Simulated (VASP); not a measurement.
# Br (I4/mmm) in VASP: a series of runs, part 2 of 2

VASP 6.6.1.

### 3 Single point, LDA

Input file INCAR:

```
PREC = Accurate
ENCUT = 500
EDIFF = 1E-6
ISMEAR = -1
SIGMA = 0.01
LREAL = False
LASPH = True
NELM = 120
ALGO = Normal
ISIF = 2
LWAVE = False
LCHARG = False
NBANDS = 10
GGA_COMPAT = False
```

Input file KPOINTS:

```
Automatic mesh
0
Gamma
  13 13 13
```

Input file POSCAR:

```
Br
1.0
   -1.4234917050      1.4234917050      3.5775173700
    1.4234917050     -1.4234917050      3.5775173700
    1.4234917050      1.4234917050     -3.5775173700
Br
1
Direct
    0.0000000000      0.0000000000      0.0000000000
```

Potentials or basis: VASP PAW LDA potentials, release 64 (Br).

The run is started by

```
cat potpaw_LDA.64/Br/POTCAR > POTCAR
mpirun -np 1 vasp_std > vasp.out
```

OUTCAR:

```text
PREC = Accurate
   ENCUT = 500
   EDIFF = 1E-6
   ISMEAR = -1
   LREAL = False
   LASPH = True
   NELM = 120
   ISIF = 2

 ion  position               nearest neighbor table
   1  0.000  0.000  0.000-

  LATTYP: Found a body centered tetragonal cell.
 ALAT       =     2.8469834100
 C/A-ratio  =     2.5131986069

  Lattice vectors:

 A1 = (  -1.4234917050,   1.4234917050,   3.5775173700)
 A2 = (   1.4234917050,  -1.4234917050,   3.5775173700)
 A3 = (   1.4234917050,   1.4234917050,  -3.5775173700)

Analysis of symmetry for initial positions (statically):
=====================================================================
 Subroutine PRICEL returns:
 Original cell was already a primitive cell.

 Routine SETGRP: Setting up the symmetry group for a
 body centered tetragonal supercell.

 Subroutine GETGRP returns: Found 16 space group operations
 (whereof 16 operations were pure point group operations)
 out of a pool of 16 trial point group operations.

The static configuration has the point symmetry D_4h.

Analysis of symmetry for dynamics (positions and initial velocities):
[... 158 lines left out ...]

 val. band max:        1.3219935331   @ k =  -0.2308   0.3077   0.0769
 cond. band min:       1.4310000404   @ k =  -0.3077   0.3846   0.1538
 fundamental gap:      0.1090065073
 Fermi energy:         1.4266057579

 k-point     1 :       0.0000    0.0000    0.0000
  band No.  band energies     occupation
      1     -14.8772      2.00000
      2      -0.8650      2.00000
      3       2.3341      0.00000
      4       2.3341      0.00000
      5       6.4559      0.00000
      6      11.2157      0.00000
      7      11.5771      0.00000
      8      17.1877      0.00000
      9      17.1877      0.00000
     10      17.5590      0.00000
[... 287 lines left out ...]
 k-point    24 :       0.4615    0.1538    0.0000
  band No.  band energies     occupation
      1     -12.9695      2.00000
      2      -4.1430      2.00000
      3      -0.3498      2.00000
      4       1.4386      0.46210
      5       8.0923      0.00000
      6      11.8627      0.00000
      7      14.3532      0.00000
      8      15.7106      0.00000
      9      16.5105      0.00000
     10      18.5328      0.00000

 [... further k-points ...]
[... 5 lines left out ...]
  --------------------------------------------------------------------------------------
  -------------------------------------------------------------------------------------
  Total       -0.6092568     -0.6092568     -0.1522706      0.0000000     -0.0000000      0.0000000
  in kB      -33.6635075    -33.6635075     -8.4134673      0.0000000     -0.0000000      0.0000000
  external PRESSURE =     -25.2468274 kB  Pullay stress =       0.0000000 kB

 VOLUME and BASIS-vectors are now :
 -----------------------------------------------------------------------------
  energy-cutoff  :      500.00
  volume of cell :       29.00
      direct lattice vectors                 reciprocal lattice vectors
    -1.423491705  1.423491705  3.577517370     0.000000000  0.351248973  0.139761725
     1.423491705 -1.423491705  3.577517370     0.351248973  0.000000000  0.139761725
     1.423491705  1.423491705 -3.577517370     0.351248973  0.351248973  0.000000000

 POSITION                                       TOTAL-FORCE (eV/Angst)
 -----------------------------------------------------------------------------------
      0.00000      0.00000      0.00000         0.000000      0.000000     -0.000000
 -----------------------------------------------------------------------------------
    total drift:                               -0.000000      0.000000      0.000000

  FREE ENERGIE OF THE ION-ELECTRON SYSTEM (eV)
  ---------------------------------------------------
  free  energy   TOTEN  =        -1.9956682122 eV

  energy  without entropy=       -1.9952680278  energy(sigma->0) =       -1.99546812
```

Wall time 43 s (1 thread of Oxide Virtual Turin-like, shared host); peak memory 0.15 GiB.

What came out:

| Property | Result |
| --- | --- |
| Free energy | -1.9957 eV |
| Pressure | -2.5 GPa |
| Band gap on the k mesh | zero (an odd number of electrons rules out a gap without spin polarisation) |

Stress tensor (GPa, compression positive):
```
-3.37  0.00  0.00
 0.00 -3.37  0.00
 0.00  0.00 -0.84
```

Caveat: an odd number of electrons without spin polarisation forces a metal; a magnetic or distorted state may lie lower.

### 4 Single point, HF

POSCAR is that of step 3.

Input file INCAR.step1:

```
  ALGO = Normal
  EDIFF = 1E-5
  ENCUT = 400
  GGA = PE
  GGA_COMPAT = False
  ISIF = 2
  ISMEAR = -1
  LASPH = True
  LREAL = False
  LWAVE = True
  NBANDS = 10
  NELM = 120
  PREC = Accurate
  SIGMA = 0.005
```

Input file INCAR.step2:

```
  AEXX = 1.0
  AGGAC = 0.0
  ALDAC = 0.0
  ALGO = Normal
  EDIFF = 1E-6
  ENCUT = 400
  GGA = PE
  GGA_COMPAT = False
  ISIF = 2
  ISMEAR = -1
  ISTART = 1
  LASPH = True
  LCHARG = True
  LELF = True
  LHFCALC = True
  LREAL = False
  LVHAR = True
  LWAVE = False
  NBANDS = 10
  NELM = 120
  PREC = Accurate
  PRECFOCK = Normal
  SIGMA = 0.005
```

Input file KPOINTS:

```
k-points
0
Gamma
  7 7 7
```

Potentials or basis: VASP PAW PBE potentials, release 64 (Br).

The run is started by

```
cat potpaw_PBE.64/Br/POTCAR > POTCAR
cp INCAR.step1 INCAR
mpirun -np 1 vasp_std > vasp.out
cp INCAR.step2 INCAR
mpirun -np 1 vasp_std > vasp.out
```

Run time: 58 min. Hardware: 1 thread of Oxide Virtual Turin-like, shared host; peak memory 0.14 GiB.

Results (log left out):

* Free energy: -3.6186 eV
* Pressure: 0.9 GPa
* Band gap on the k mesh: zero (an odd number of electrons rules out a gap without spin polarisation)

Stress tensor (GPa, compression positive):
```
0.04 0.00 0.00
0.00 0.04 0.00
0.00 0.00 2.53
```

Levels at points of the mesh, in eV from the Fermi level:
```tsv
k point	band 1	band 2	band 3	band 4	band 5	band 6	band 7	band 8
(0.00, 0.00, 0.00)	-24.36	-6.24	3.52	3.52	10.17	15.47	15.94	22.26
```

Caveat: the PAW data sets were made with another functional, which shifts forces and pressure a little; an odd number of electrons without spin polarisation forces a metal; a magnetic or distorted state may lie lower.

### 5 Single point, PBEsol+D3(BJ), non-collinear spin, typed start

Input file INCAR:

```
  PREC = Accurate
  ENCUT = 500
  EDIFF = 1E-6
  ISMEAR = 1
  SIGMA = 0.15
  LREAL = False
  LASPH = True
  NELM = 200
  ALGO = Normal
  ISIF = 2
  LWAVE = False
  LCHARG = False
  LNONCOLLINEAR = True
  MAGMOM = 0 0 0.5
  LORBIT = 11
  GGA = PS
  IVDW = 12
  NBANDS = 18
  GGA_COMPAT = False
```

Input file KPOINTS:

```
regular mesh
0
Gamma
  13 13 13
```

POSCAR is that of step 4.

The run is started by

```
cat potpaw_PBE.64/Br/POTCAR > POTCAR
mpirun -np 1 vasp_ncl > vasp.out
```

It took 11 min on 1 thread of Oxide Virtual Turin-like, shared host; peak memory 0.39 GiB.

Results (log left out):

* Free energy: -1.9184 eV
* Pressure: -2.3 GPa
* Band gap on the k mesh: zero (bands 7 and 8 overlap by 4.07 eV)
* Net moment: 0.00 μB per cell
* Valence electrons inside the program's atomic spheres: Br 4.68
* Dispersion energy per atom: -0.211 eV

Stress tensor (GPa, compression positive):
```
-2.98  0.00  0.00
 0.00 -2.98  0.00
 0.00  0.00 -0.93
```

Levels at points of the mesh, in eV from the Fermi level:
```csv
k point,band 5,band 6,band 7,band 8,band 9,band 10,band 11,band 12
"(0.00, 0.00, 0.00)",0.94,0.94,0.94,0.94,5.22,5.22,9.77,9.77
```

Moments on the atoms (μB; x, y, z):
```
Br  0.00 0.00 0.00
```

Caveat: three body term missing; the PAW data sets were made with another functional, which shifts forces and pressure a little.

### 6 The runs side by side

```tsv
level	potentials or basis	spin	k mesh	cutoff (eV)	smearing	grid for exact exchange (PRECFOCK)	share of exact exchange	gap on the mesh (eV)	pressure (GPa)
PBE	VASP PAW PBE potentials, release 64 (Br)	off	13 × 13 × 13	500	gaussian 0.05 eV	-	-	none	1.4
LDA	VASP PAW LDA potentials, release 64 (Br)	off	13 × 13 × 13	500	fermi-dirac 0.01 eV	-	-	none	-2.5
HF	VASP PAW PBE potentials, release 64 (Br)	off	7 × 7 × 7	400	fermi-dirac 0.005 eV	Normal	1	none	0.9
PBEsol+D3(BJ)	VASP PAW PBE potentials, release 64 (Br)	non-collinear, typed start	13 × 13 × 13	500	methfessel-paxton 0.15 eV	-	-	none	-2.3
```

Alike in all rows: task single point; cell as given.

Caveats: an odd number of electrons without spin polarisation forces a metal (at least some runs); a magnetic or distorted state may lie lower (at least some runs); the PAW data sets were made with another functional, which shifts forces and pressure a little (at least some runs); three body term missing (at least some runs).

Total energies depend on the potentials used, so only differences within one code and one set of settings carry meaning.

The gap in the log of VASP goes by the Fermi energy; the results here count the filled bands.